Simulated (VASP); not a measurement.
# InO5 (P-62m) in VASP: single point with PBE

Aim: the single point of InO5 with PBE.

Program: VASP 6.6.1. These are calculated values, not measurements. Logs are shortened: lines on timing, memory, paths and dates and some standing lists are left out, and cuts for length are marked.

## 1. The cell of the first run

Symmetry: P-62m, No. 189, hexagonal system. Conventional cell: a = 4.690 Å, b = 4.690 Å, c = 4.300 Å, α = 90.00°, β = 90.00°, γ = 120.00°. In (site symmetry -62m) has 12 O at 2.60 to 2.71 Å within 3.4 Å. Within 3.4 Å of O (site symmetry m2m) lie 10 O at 2.54 to 2.79 Å and 2 In at 2.60 Å. O (site symmetry -6) has 9 O at 2.69 to 2.71 Å and 3 In at 2.71 Å within 3.5 Å.

The cell was generated, and may not be a known phase.

## 2. Single point, PBE

File INCAR:

```
SYSTEM = InO5
PREC = Accurate
ENCUT = 600
EDIFF = 1E-6
ISMEAR = 0
SIGMA = 0.1
LREAL = .False.
LASPH = .True.
NELM = 120
ALGO = Normal
ISIF = 2
LWAVE = .False.
LCHARG = .False.
GGA = PE
NBANDS = 30
GGA_COMPAT = .False.
```

File KPOINTS:

```
Automatic mesh
0
Gamma
  6 6 4
  0 0 0
```

File POSCAR:

```
InO5
1.0
    4.6902419500      0.0000000000      0.0000000000
   -2.3451209800      4.0618686800      0.0000000000
    0.0000000000      0.0000000000      4.3004606200
In O
1 5
Direct
    0.0000000000      0.0000000000      0.0000000000
    0.3130345300      0.0000000000      0.5000000000
    0.6869654700      0.6869654700      0.5000000000
    0.0000000000      0.3130345300      0.5000000000
    0.3333333300      0.6666666700      0.0000000000
    0.6666666700      0.3333333300      0.0000000000
```

Potentials or basis: VASP PAW PBE potentials, release 64 (In_d, O).

On the command line:

```console
$ cat potpaw_PBE.64/In_d/POTCAR potpaw_PBE.64/O/POTCAR > POTCAR
$ mpirun -np 1 vasp_std > vasp.out
```

OUTCAR:

```text
SYSTEM = InO5
   PREC = Accurate
   ENCUT = 600
   EDIFF = 1E-6
   ISMEAR = 0
   LREAL = .False.
   LASPH = .True.
   NELM = 120
   ISIF = 2
   GGA = PE

 ion  position               nearest neighbor table
   1  0.000  0.000  0.000-   3 2.60   3 2.60   2 2.60   2 2.60   4 2.60   4 2.60   6 2.71   5 2.71
                             6 2.71   5 2.71   6 2.71   5 2.71
   2  0.313  0.000  0.500-   1 2.60   1 2.60
   3  0.687  0.687  0.500-   1 2.60   1 2.60
   4  0.000  0.313  0.500-   1 2.60   1 2.60
   5  0.333  0.667  0.000-   1 2.71   1 2.71   1 2.71
   6  0.667  0.333  0.000-   1 2.71   1 2.71   1 2.71

  LATTYP: Found a hexagonal cell.
 ALAT       =     4.6902419500
 C/A-ratio  =     0.9168952617

  Lattice vectors:

 A1 = (   4.6902419500,   0.0000000000,   0.0000000000)
 A2 = (  -2.3451209800,   4.0618686800,   0.0000000000)
 A3 = (   0.0000000000,   0.0000000000,   4.3004606200)

Analysis of symmetry for initial positions (statically):
=====================================================================
 Subroutine PRICEL returns:
 Original cell was already a primitive cell.

 Routine SETGRP: Setting up the symmetry group for a
 hexagonal supercell.

 Subroutine GETGRP returns: Found 12 space group operations
 (whereof 12 operations were pure point group operations)
 out of a pool of 24 trial point group operations.

The static configuration has the point symmetry D_3h.

Analysis of symmetry for dynamics (positions and initial velocities):
=====================================================================
 Subroutine PRICEL returns:
 Original cell was already a primitive cell.

 Routine SETGRP: Setting up the symmetry group for a
 hexagonal supercell.

 Subroutine GETGRP returns: Found 12 space group operations
 (whereof 12 operations were pure point group operations)
 out of a pool of 24 trial point group operations.

The dynamic configuration has the point symmetry D_3h.

 Subroutine INISYM returns: Found 12 space group operations
 (whereof 12 operations are pure point group operations),
 and found     1 'primitive' translations

----------------------------------------------------------------------------------------

                                     Primitive cell

  volume of cell :      81.9287

  direct lattice vectors                    reciprocal lattice vectors
     4.690241950  0.000000000  0.000000000     0.213208617  0.123096053  0.000000000
    -2.345120980  4.061868680  0.000000000     0.000000000  0.246192105  0.000000000
     0.000000000  0.000000000  4.300460620     0.000000000  0.000000000  0.232533230

  length of vectors
     4.690241950  4.690241954  4.300460620     0.246192105  0.246192105  0.232533230

  position of ions in fractional coordinates (direct lattice)
     0.000000000  0.000000000  0.000000000
     0.313034530  0.000000000  0.500000000
     0.686965470  0.686965470  0.500000000
     0.000000000  0.313034530  0.500000000
     0.333333330  0.666666670  0.000000000
     0.666666670  0.333333330  0.000000000

  ion indices of the primitive-cell ions
   primitive index   ion index
                 1           1
                 2           2
                 3           3
                 4           4
                 5           5
                 6           6

----------------------------------------------------------------------------------------

 KPOINTS: Automatic mesh

Automatic generation of k-mesh.
 Grid dimensions read from file:
 generate k-points for:    6    6    4

 Generating k-lattice:

  Cartesian coordinates                     Fractional coordinates (reciprocal lattice)
     0.035534770  0.020516009  0.000000000     0.166666667  0.000000000  0.000000000
     0.000000000  0.041032017  0.000000000     0.000000000  0.166666667  0.000000000
     0.000000000  0.000000000  0.058133308     0.000000000  0.000000000  0.250000000

  Length of vectors
     0.041032018  0.041032017  0.058133308

  Shift w.r.t. Gamma in fractional coordinates (k-lattice)
     0.000000000  0.000000000  0.000000000

 Subroutine IBZKPT returns following result:
 ===========================================

 Found     21 irreducible k-points:

 Following reciprocal coordinates:
            Coordinates               Weight
  0.000000  0.000000  0.000000      1.000000
  0.166667  0.000000  0.000000      6.000000
  0.333333  0.000000  0.000000      6.000000
  0.500000  0.000000  0.000000      3.000000
  0.166667  0.166667  0.000000      6.000000
  0.333333  0.166667  0.000000     12.000000
[... 13 lines left out ...]
  0.333333  0.166667  0.500000     12.000000
  0.333333  0.333333  0.500000      2.000000
   k-points           NKPTS =     21   k-points in BZ     NKDIM =     21   number of bands    NBANDS=     30
   number of dos      NEDOS =    301   number of ions     NIONS =      6
   total plane-waves  NPLWV =  57600
   dimension x,y,z NGX =    40 NGY =   40 NGZ =   36
   dimension x,y,z NGXF=    80 NGYF=   80 NGZF=   72
   ions per type =               1   5
   NGX,Y,Z   is equivalent  to a cutoff of  14.18, 14.18, 13.92 a.u.
   NGXF,Y,Z  is equivalent  to a cutoff of  28.36, 28.36, 27.83 a.u.
 SYSTEM =  InO5
   PREC   = accura    normal or accurate (medium, high low for compatibility)
   ISTART =      0    job   : 0-new  1-cont  2-samecut
   ICHARG =      2    charge: 1-file 2-atom 10-const
   ISPIN  =      1    spin polarized calculation?
   LNONCOLLINEAR =      F non collinear calculations
   LSORBIT =      F    spin-orbit coupling
   LASPH  =      T    aspherical Exc in radial PAW
   ENCUT  =  600.0 eV  44.10 Ry    6.64 a.u.   9.37  9.37  8.59*2*pi/ulx,y,z
   NELM   =    120;   NELMIN=  2; NELMDL= -5     # of ELM steps
   EDIFF  = 0.1E-05   stopping-criterion for ELM
   LREAL  =      F    real-space projection
   EDIFFG = 0.1E-04   stopping-criterion for IOM
   NSW    =      0    number of steps for IOM
   IBRION =     -1    ionic relax: 0-MD 1-quasi-New 2-CG
   NFREE  =      0    steps in history (QN), initial steepest desc. (CG)
   ISIF   =      2    stress and relaxation
   ISYM   =      2    0-nonsym 1-usesym 2-fastsym
   POTIM  = 0.5000    time-step for ionic-motion
   TEBEG  =    0.0;   TEEND  =   0.0 temperature during run
   PSTRESS=    0.0 pullay stress
   NELECT =      43.0000    total number of electrons
   NUPDOWN=      -1.0000    fix difference up-down
   EMIN   =  10.00;   EMAX   =-10.00  energy-range for DOS
   EFERMI =   0.00;   METHOD = LEGACY
   ISMEAR =     0;   SIGMA  =   0.10  broadening in eV -4-tet -1-fermi 0-gaus
   EFERMI_NEDOS =   21; number of points for ismear=-14 and -15
   IALGO  =     38    algorithm
   IMIX   =      4    mixing-type and parameters
     AMIX     =   0.40;   BMIX     =  1.00
     AMIX_MAG =   1.60;   BMIX_MAG =  1.00
  volume/ion in A,a.u.               =      13.65        92.15
  Fermi-wavevector in a.u.,A,eV,Ry     =   1.320542  2.495463 23.726271  1.743832
  Thomas-Fermi vector in A             =   2.450361
   LORBIT       =      0    0 simple, 1 ext, 2 COOP (PROOUT), +10 PAW based schemes
   GGA     = PE    functional components
   LHFCALC =     F    Hartree Fock is set to
   AEXX    =    0.0000 exact exchange contribution
   IVDW    =     0    specifies the selected vdW correction
   LEPSILON=     F    determine dielectric tensor
   LRPA    =     F    only Hartree local field effects (RPA)
 non-spin polarized calculation
 Gauss-broadening in eV      SIGMA  =   0.10
  energy-cutoff  :      600.00
  volume of cell :       81.93
 maximum number of plane-waves:      2765
 NGX is ok and might be reduce to    40

 number of electron      43.0000008 magnetization

 Free energy of the ion-electron system (eV)
  ---------------------------------------------------
  ext. energy  EPLUGINS =         0.00000000
  ---------------------------------------------------
  free energy    TOTEN  =       -18.85994404 eV

  energy without entropy =      -18.80615951  energy(sigma->0) =      -18.83305177

 E-fermi :   0.5852     XC(G=0): -10.0495

 val. band max:        0.5806895689   @ k =   0.3333   0.1667   0.2500
 cond. band min:       0.6021699624   @ k =   0.3333   0.3333   0.0000
 fundamental gap:      0.0214803935
 Fermi energy:         0.5852450431

 k-point     1 :       0.0000    0.0000    0.0000
  band No.  band energies     occupation
      1     -16.7210      2.00000
      2     -15.3199      2.00000
      3     -15.0196      2.00000
      4     -15.0196      2.00000
      5     -14.8358      2.00000
      6     -12.5565      2.00000
[... 22 lines left out ...]
     29      10.1185      0.00000
     30      13.9163      0.00000

 k-point     2 :       0.1667    0.0000    0.0000
  band No.  band energies     occupation
      1     -16.6245      2.00000
      2     -15.3615      2.00000
      3     -15.1602      2.00000
      4     -15.0041      2.00000
      5     -14.7969      2.00000
      6     -12.5552      2.00000
[... 22 lines left out ...]
     29      10.0169      0.00000
     30      14.3076      0.00000

 k-point     3 :       0.3333    0.0000    0.0000
  band No.  band energies     occupation
      1     -16.3564      2.00000
      2     -15.5900      2.00000
      3     -15.3275      2.00000
      4     -14.9331      2.00000
      5     -14.7942      2.00000
      6     -12.5597      2.00000
[... 22 lines left out ...]
     29       9.8391      0.00000
     30      15.0972      0.00000

 k-point     4 :       0.5000    0.0000    0.0000
  band No.  band energies     occupation
      1     -16.0013      2.00000
      2     -15.9548      2.00000
      3     -15.3757      2.00000
      4     -14.8593      2.00000
      5     -14.8331      2.00000
      6     -12.5619      2.00000
[... 517 lines left out ...]
     29       9.4970      0.00000
     30      15.1656      0.00000

 k-point    20 :       0.3333    0.1667    0.5000
  band No.  band energies     occupation
      1     -15.8269      2.00000
      2     -15.4487      2.00000
      3     -15.4065      2.00000
      4     -15.2446      2.00000
      5     -15.1935      2.00000
      6     -12.5441      2.00000
[... 22 lines left out ...]
     29       9.5943      0.00000
     30      14.9252      0.00000

 k-point    21 :       0.3333    0.3333    0.5000
  band No.  band energies     occupation
      1     -15.7263      2.00000
      2     -15.3814      2.00000
      3     -15.3814      2.00000
      4     -15.3196      2.00000
      5     -15.3196      2.00000
      6     -12.5383      2.00000
[... 22 lines left out ...]
     29       9.3511      0.00000
     30      14.9722      0.00000

------------------------ aborting loop because EDIFF is reached ----------------------------------------

  FORCE on cell =-STRESS in cart. coord.  units (eV):
  Direction    XX          YY          ZZ          XY          YZ          ZX
  --------------------------------------------------------------------------------------
  -------------------------------------------------------------------------------------
  Total      -10.7899934    -10.7899934    -11.7992793      0.0000000      0.0000000      0.0000000
  in kB     -211.0064154   -211.0064155   -230.7437582      0.0000003      0.0000000      0.0000000
  external PRESSURE =    -217.5855297 kB  Pullay stress =       0.0000000 kB

 VOLUME and BASIS-vectors are now :
 -----------------------------------------------------------------------------
  energy-cutoff  :      600.00
  volume of cell :       81.93
      direct lattice vectors                 reciprocal lattice vectors
     4.690241950  0.000000000  0.000000000     0.213208617  0.123096053  0.000000000
    -2.345120980  4.061868680  0.000000000     0.000000000  0.246192105  0.000000000
     0.000000000  0.000000000  4.300460620     0.000000000  0.000000000  0.232533230

 POSITION                                       TOTAL-FORCE (eV/Angst)
 -----------------------------------------------------------------------------------
      0.00000      0.00000      0.00000        -0.000000      0.000000     -0.000000
      1.46821      0.00000      2.15023        -1.217602      0.000000     -0.000000
      1.61102      2.79036      2.15023         0.608801      1.054474      0.000000
     -0.73410      1.27151      2.15023         0.608801     -1.054474      0.000000
     -0.00000      2.70791      0.00000        -0.000000     -0.000000     -0.000000
      2.34512      1.35396      0.00000        -0.000000     -0.000000     -0.000000
 -----------------------------------------------------------------------------------
    total drift:                                0.000000      0.000000     -0.000000

  FREE ENERGIE OF THE ION-ELECTRON SYSTEM (eV)
  ---------------------------------------------------
  free  energy   TOTEN  =       -18.8599440414 eV

  energy  without entropy=      -18.8061595079  energy(sigma->0) =      -18.83305177
```

Run time: 2.2 min. Hardware: 1 thread of Intel Xeon 8481C, shared host; peak memory 0.25 GiB.

Results:

| Quantity | Value |
| --- | --- |
| Free energy | -18.8599 eV |
| Pressure | -21.8 GPa |
| Largest force | 1.218 eV/Å |
| Band gap on the k mesh | zero (an odd number of electrons rules out a gap without spin polarisation) |

Forces on the atoms (eV/Å):
```
In   0.000  0.000  0.000
O   -1.218  0.000  0.000
O    0.609  1.054  0.000
O    0.609 -1.054  0.000
O    0.000  0.000  0.000
O    0.000  0.000  0.000
```

Stress tensor (GPa, compression positive):
```
-21.10   0.00   0.00
  0.00 -21.10   0.00
  0.00   0.00 -23.07
```

Caveat: the k points lie up to 0.37 Å⁻¹ apart, too coarse for converged energies and pressures of a metal; spin-orbit coupling is left out, which moves the levels of the heavy elements; an odd number of electrons without spin polarisation forces a metal; a magnetic or distorted state may lie lower.

The gap in the log of VASP goes by the Fermi energy; the results here count the filled bands.